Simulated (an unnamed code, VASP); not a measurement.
# TaN: VASP beside the unnamed code

```
CELL_PARAMETERS angstrom
0.00000 2.19349 2.19349
2.19349 0.00000 2.19349
2.19349 2.19349 0.00000
ATOMIC_POSITIONS crystal
Ta 0.00000 0.00000 0.00000
N 0.50000 0.50000 0.50000
```

Alike in both runs: functional r2SCAN; dispersion rVV10; k mesh 16 × 16 × 16; occupations gaussian, width 0.1 eV; no spin polarisation.

The unnamed code relaxed the structure, and its values are those at the end. VASP's run is a single point on that final structure, the one shown.

|  | VASP | unnamed code |
| --- | --- | --- |
| version | VASP 6.6.1 | unnamed code |
| potentials or method | VASP PAW PBE potentials, release 64 (Ta_sv_GW, N) | scalar-relativistic, plane waves, PAW |
| plane-wave cutoff (eV) | 770 | 500 |
| valence electrons in the cell | 18 | 18 |

The unnamed code gave:

```
gap on the k mesh at the Fermi level (eV) : none
pressure (GPa)                            : 0.0
```

Problem. Which values does VASP return?

Solution. gap on the k mesh at the Fermi level (eV): none; pressure (GPa): 0.5.

VASP's potentials were made for PBE, not for r2SCAN. A gap of «none» marks a metal or a gap that the smearing closes.

Neither program's run includes spin-orbit coupling.

Cost of the runs:

- unnamed code: 5 s of wall time on 4 threads of an AMD EPYC 7R13 (Zen 3), started by `dft run input.yaml --threads 4 --pin off --max-ram 46080MiB --backend cpu --events-out ev --progress --plain --runs-dir out`.

Each time is that of a single run on a shared host, so it is rough. The unnamed code's time covers its whole relaxation, of 4 steps. The unnamed code was a development build.
